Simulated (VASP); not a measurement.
# Pd (P6_3/mmc) in VASP: further runs

Runs on Pd. Level: PBEsol. Tasks: single point.

All numbers are computed with VASP 6.6.1; they aren't measurements. Logs are shortened: lines on timing, memory, paths and dates and some standing lists are left out, and cuts for length are marked.

### Step 1. The cell of the first run

The structure is hexagonal, space group P6_3/mmc (No. 194). Conventional cell: a = 2.618 Å, b = 2.618 Å, c = 8.651 Å, α = 90.00°, β = 90.00°, γ = 120.00°. Within 3.5 Å of Pd (site symmetry -3m) lie 12 Pd at 2.62 to 2.64 Å. Pd (site symmetry -6m2) has 12 Pd at 2.62 to 2.64 Å within 3.5 Å.

This isn't the form of Pd at room conditions, which is fcc.

### Step 2. Single point, PBEsol, collinear spin (12.83 Å³/atom)

INCAR reads:

```
SYSTEM = Pd
ALGO     = Normal         ! electronic algorithm
EDIFF    = 1E-6           ! SCF threshold, eV
ENCUT    = 500            ! plane-wave cutoff, eV
GGA      = PS             ! functional
GGA_COMPAT= .False.      
ISIF     = 2              ! what is computed and relaxed
ISMEAR   = -1             ! smearing method
ISPIN    = 2              ! spin polarisation
LASPH    = .True.         ! aspherical terms in the spheres
LCHARG   = .False.        ! write CHGCAR
LMAXMIX  = 4              ! l up to which the mixer works
LORBIT   = 11             ! projections on sites
LREAL    = .False.        ! projectors in reciprocal space
LWAVE    = .False.        ! write WAVECAR
MAGMOM   = 0.176 0.176 0.171 0.171 ! initial moments
NBANDS   = 32             ! bands
NELM     = 200            ! most SCF steps
PREC     = Accurate       ! precision mode
SIGMA    = 0.05           ! smearing width, eV
```

KPOINTS reads:

```
k-points
0
Gamma
  15 15 4
  0 0 0
```

POSCAR reads:

```
Pd
1.0
    2.6175729493      0.0000000000      0.0000000000
   -1.3087864747      2.2668846704      0.0000000000
    0.0000000000      0.0000000000      8.6512024939
Pd
4
Direct
    0.0000000000      1.0000000000      0.0000000000
    0.0000000000      1.0000000000      0.5000000000
    0.3333333333      0.6666666667      0.2500000000
    0.6666666667      0.3333333333      0.7500000000
```

Potentials or basis: VASP PAW PBE potentials, release 64 (Pd).

Started as:

```sh
$ cat potpaw_PBE.64/Pd/POTCAR > POTCAR
$ mpirun -np 1 vasp_std > vasp.out
```

OUTCAR:

```text
SYSTEM = Pd
   EDIFF = 1E-6
   ENCUT = 500
   GGA = PS
   ISIF = 2
   ISMEAR = -1
   ISPIN = 2
   LASPH = .True.
   LORBIT = 11
   LREAL = .False.
   NELM = 200
   PREC = Accurate

 ion  position               nearest neighbor table
   1  0.000  0.000  0.000-   3 2.64   4 2.64   4 2.64   3 2.64   4 2.64   3 2.64
   2  0.000  0.000  0.500-   3 2.64   4 2.64   4 2.64   3 2.64   4 2.64   3 2.64
   3  0.333  0.667  0.250-   1 2.64   2 2.64   1 2.64   2 2.64   1 2.64   2 2.64
   4  0.667  0.333  0.750-   1 2.64   2 2.64   1 2.64   2 2.64   1 2.64   2 2.64

  LATTYP: Found a hexagonal cell.
 ALAT       =     2.6175729493
 C/A-ratio  =     3.3050473326

  Lattice vectors:

 A1 = (   2.6175729493,   0.0000000000,   0.0000000000)
 A2 = (  -1.3087864747,   2.2668846704,   0.0000000000)
 A3 = (   0.0000000000,   0.0000000000,   8.6512024939)

Analysis of symmetry for initial positions (statically):
=====================================================================
 Subroutine PRICEL returns:
 Original cell was already a primitive cell.

 Routine SETGRP: Setting up the symmetry group for a
 hexagonal supercell.

 Subroutine GETGRP returns: Found 24 space group operations
 (whereof 12 operations were pure point group operations)
 out of a pool of 24 trial point group operations.

The static configuration has the point symmetry D_3d.
 The point group associated with its full space group is D_6h.

Analysis of symmetry for dynamics (positions and initial velocities):
=====================================================================
 Subroutine PRICEL returns:
 Original cell was already a primitive cell.

 Routine SETGRP: Setting up the symmetry group for a
 hexagonal supercell.

 Subroutine GETGRP returns: Found 24 space group operations
 (whereof 12 operations were pure point group operations)
 out of a pool of 24 trial point group operations.

The dynamic configuration has the point symmetry D_3d.
 The point group associated with its full space group is D_6h.

Analysis of structural, dynamic, and magnetic symmetry:
=====================================================================
 Subroutine PRICEL returns:
 Original cell was already a primitive cell.

 Routine SETGRP: Setting up the symmetry group for a
 hexagonal supercell.

 Subroutine GETGRP returns: Found 24 space group operations
 (whereof 12 operations were pure point group operations)
 out of a pool of 24 trial point group operations.

[... 130 lines left out ...]
   GGA     = PS    functional components
   LHFCALC =     F    Hartree Fock is set to
   AEXX    =    0.0000 exact exchange contribution
   IVDW    =     0    specifies the selected vdW correction
   LEPSILON=     F    determine dielectric tensor
   LRPA    =     F    only Hartree local field effects (RPA)
 spin polarized calculation
  energy-cutoff  :      500.00
  volume of cell :       51.33
 maximum number of plane-waves:      1317
 NGX is ok and might be reduce to    20

 number of electron      39.9999993 magnetization       0.0015996

 Free energy of the ion-electron system (eV)
  ---------------------------------------------------
  ext. energy  EPLUGINS =         0.00000000
  ---------------------------------------------------
  free energy    TOTEN  =       -23.14108698 eV

  energy without entropy =      -23.07964324  energy(sigma->0) =      -23.11036511

 E-fermi :  12.2050     XC(G=0): -14.2617

 val. band max:       12.1985187026   @ k =   0.4667   0.0667   0.5000
 cond. band min:      12.2096087275   @ k =   0.4667   0.0000   0.5000
 fundamental gap:      0.0110900249
 Fermi energy:        12.2050273683

 spin component 1

 k-point     1 :       0.0000    0.0000    0.0000
  band No.  band energies     occupation
      1       3.7892      1.00000
      2       5.5767      1.00000
      3       5.5855      1.00000
      4       5.6302      1.00000
      5       8.5085      1.00000
      6       8.5198      1.00000
[... 829 lines left out ...]
     31      25.5370      0.00000
     32      26.5100      0.00000

 [... further k-points ...]

 spin component 2

 k-point     1 :       0.0000    0.0000    0.0000
  band No.  band energies     occupation
      1       3.7893      1.00000
      2       5.5768      1.00000
      3       5.5856      1.00000
      4       5.6304      1.00000
      5       8.5087      1.00000
      6       8.5201      1.00000
[... 829 lines left out ...]
     31      25.5371      0.00000
     32      26.5102      0.00000

 [... further k-points ...]

------------------------ aborting loop because EDIFF is reached ----------------------------------------

  FORCE on cell =-STRESS in cart. coord.  units (eV):
  Direction    XX          YY          ZZ          XY          YZ          ZX
  --------------------------------------------------------------------------------------
  -------------------------------------------------------------------------------------
  Total       11.6387842     11.6387842     11.3977437     -0.0000000     -0.0000000      0.0000000
  in kB      363.2565903    363.2565904    355.7335045     -0.0000000     -0.0000000      0.0000000
  external PRESSURE =     360.7488951 kB  Pullay stress =       0.0000000 kB

 VOLUME and BASIS-vectors are now :
 -----------------------------------------------------------------------------
  energy-cutoff  :      500.00
  volume of cell :       51.33
      direct lattice vectors                 reciprocal lattice vectors
     2.617572949  0.000000000  0.000000000     0.382033288  0.220567022  0.000000000
    -1.308786475  2.266884670  0.000000000     0.000000000  0.441134043  0.000000000
     0.000000000  0.000000000  8.651202494     0.000000000  0.000000000  0.115590867

 POSITION                                       TOTAL-FORCE (eV/Angst)
 -----------------------------------------------------------------------------------
      0.00000      0.00000      0.00000        -0.000000      0.000000     -0.000000
      0.00000      0.00000      4.32560        -0.000000      0.000000     -0.000000
     -0.00000      1.51126      2.16280         0.000000      0.000000     -0.000000
      1.30879      0.75563      6.48840        -0.000000     -0.000000      0.000000
 -----------------------------------------------------------------------------------
    total drift:                                0.000000     -0.000000      0.000000

  FREE ENERGIE OF THE ION-ELECTRON SYSTEM (eV)
  ---------------------------------------------------
  free  energy   TOTEN  =       -23.1410869784 eV

  energy  without entropy=      -23.0796432392  energy(sigma->0) =      -23.11036511

 total charge

# of ion       s       p       d       tot
------------------------------------------
    1        0.559   0.647   8.575   9.781
    2        0.559   0.647   8.575   9.781
    3        0.559   0.651   8.570   9.780
    4        0.559   0.651   8.570   9.780
--------------------------------------------------
tot          2.236   2.596  34.291  39.123

 magnetization (x)

# of ion       s       p       d       tot
------------------------------------------
    1        0.000  -0.000   0.000   0.000
    2        0.000  -0.000   0.000   0.000
    3        0.000   0.000   0.000   0.000
    4        0.000   0.000   0.000   0.000
--------------------------------------------------
tot          0.000   0.000   0.001   0.001
```

OSZICAR:

```text
N       E                     dE             d eps       ncg     rms          rms(c)
DAV:   1     0.268137074190E+03    0.26814E+03   -0.19167E+04 10368   0.119E+03
DAV:   2    -0.172859839241E+02   -0.28542E+03   -0.27027E+03 11528   0.303E+02
DAV:   3    -0.246550020349E+02   -0.73690E+01   -0.72929E+01 12296   0.540E+01
DAV:   4    -0.247152727334E+02   -0.60271E-01   -0.60259E-01 11952   0.480E+00
DAV:   5    -0.247162609534E+02   -0.98822E-03   -0.98821E-03 12424   0.655E-01    0.248E+01
DAV:   6    -0.232806632363E+02    0.14356E+01   -0.26093E+00 11840   0.127E+01    0.117E+01
DAV:   7    -0.231800012172E+02    0.10066E+00   -0.29042E-01 12088   0.387E+00    0.414E+00
DAV:   8    -0.233238107833E+02   -0.14381E+00   -0.16021E+00 11056   0.924E+00    0.466E+00
DAV:   9    -0.231400286170E+02    0.18378E+00   -0.64483E-01 10872   0.667E+00    0.571E-01
DAV:  10    -0.231408424176E+02   -0.81380E-03   -0.68796E-03 11960   0.508E-01    0.180E-01
DAV:  11    -0.231408917930E+02   -0.49375E-04   -0.22285E-04 12144   0.108E-01    0.827E-02
DAV:  12    -0.231410504169E+02   -0.15862E-03   -0.28242E-05 12352   0.339E-02    0.486E-02
DAV:  13    -0.231410709320E+02   -0.20515E-04   -0.62316E-06 10832   0.185E-02    0.276E-02
DAV:  14    -0.231410818410E+02   -0.10909E-04   -0.25484E-06  8072   0.111E-02    0.207E-02
DAV:  15    -0.231410861530E+02   -0.43120E-05   -0.26529E-06  6688   0.115E-02    0.576E-03
DAV:  16    -0.231410869784E+02   -0.82541E-06   -0.21949E-07  6152   0.322E-03
   1 F= -.23141087E+02 E0= -.23110365E+02  d E =-.614437E-01  mag=     0.0001
```

stdout:

```text
POSCAR found type information on POSCAR Pd
 POSCAR found :  1 types and       4 ions
 scaLAPACK will be used
 -----------------------------------------------------------------------------
|                                                                             |
|                                                                             |
|     You enforced a specific xc type in the INCAR file but a different       |
|     I HOPE YOU KNOW WHAT YOU ARE DOING!                                     |
|                                                                             |
 -----------------------------------------------------------------------------

 LDA part: xc-table for (Slater+PW92), standard interpolation
 POSCAR, INCAR and KPOINTS ok, starting setup
 FFT: planning ... GRIDC
 FFT: planning ... GRID_SOFT
 FFT: planning ... GRID
 WAVECAR not read
 entering main loop
```

Wall time 7.5 min (1 thread of Oxide Virtual Turin-like, shared host); peak memory 0.26 GiB.

What came out:

```yaml
Free_energy: -23.1411 eV
Pressure: 36.1 GPa
Band_gap_on_the_k_mesh: zero (filled and empty bands overlap)
Net_moment: 0.00 μB per cell
Valence_electrons_inside_the_program's_atomic_spheres: Pd 9.78
```

Caveat: the cell stands under pressure; the PAW data sets were made with another functional, which shifts forces and pressure a little.

### Step 3. Single point, PBEsol, collinear spin (13.42 Å³/atom)

This run uses another cell than the first one, of 13.42 Å³/atom.

INCAR reads:

```
SYSTEM = Pd
  PREC = Accurate
  ENCUT = 500
  EDIFF = 1E-6
  ISMEAR = -1
  SIGMA = 0.05
  LREAL = .FALSE.
  LASPH = .TRUE.
  NELM = 200
  ALGO = Normal
  ISIF = 2
  LWAVE = .FALSE.
  LCHARG = .FALSE.
  ISPIN = 2
  MAGMOM = 0.176 0.176 0.171 0.171
  LORBIT = 11
  LMAXMIX = 4
  GGA = PS
  NBANDS = 32
  GGA_COMPAT = .FALSE.
```

KPOINTS reads:

```
Automatic mesh
0
G
  15 15 4
  0 0 0
```

POSCAR reads:

```
Pd
1.0
    2.6566469630      0.0000000000      0.0000000000
   -1.3283234815      2.3007237588      0.0000000000
    0.0000000000      0.0000000000      8.7803439585
Pd
4
Direct
    0.0000000000      1.0000000000      0.0000000000
    0.0000000000      1.0000000000      0.5000000000
    0.3333333333      0.6666666667      0.2500000000
    0.6666666667      0.3333333333      0.7500000000
```

Potentials or basis: VASP PAW PBE potentials, release 64 (Pd).

Started as:

```sh
$ cat potpaw_PBE.64/Pd/POTCAR > POTCAR
$ mpirun -np 1 vasp_std > vasp.out
```

It took 5.4 min on 1 thread of Oxide Virtual Turin-like, shared host; peak memory 0.26 GiB.

It converged, with:

| Item | Value |
| --- | --- |
| Free energy | -23.5508 eV |
| Pressure | 20.7 GPa |
| Band gap on the k mesh | zero (filled and empty bands overlap) |
| Net moment | 0.00 μB per cell |
| Valence electrons inside the program's atomic spheres | Pd 9.65 |

Stress tensor (GPa, compression positive):
```
20.92  0.00  0.00
 0.00 20.92  0.00
 0.00  0.00 20.37
```

Levels at points of the mesh, in eV from the Fermi level:
Spin up:
| k point | band 16 | band 17 | band 18 | band 19 | band 20 | band 21 | band 22 | band 23 | band 24 | band 25 |
| --- | --- | --- | --- | --- | --- | --- | --- | --- | --- | --- |
| (0.00, 0.00, 0.00) | -1.77 | -1.77 | -1.24 | -1.24 | -0.82 | -0.82 | -0.15 | -0.15 | 0.57 | 7.85 |
| (0.00, 0.00, 0.50) | -1.51 | -1.51 | -1.51 | -1.33 | -1.33 | -0.44 | -0.44 | -0.44 | -0.44 | 10.53 |
Spin down:
```csv
k point,band 16,band 17,band 18,band 19,band 20,band 21,band 22,band 23,band 24,band 25
"(0.00, 0.00, 0.00)",-1.77,-1.77,-1.24,-1.24,-0.82,-0.82,-0.15,-0.15,0.57,7.85
"(0.00, 0.00, 0.50)",-1.51,-1.51,-1.51,-1.33,-1.33,-0.44,-0.44,-0.44,-0.44,10.53
```

Caveat: the cell stands under pressure; the PAW data sets were made with another functional, which shifts forces and pressure a little.
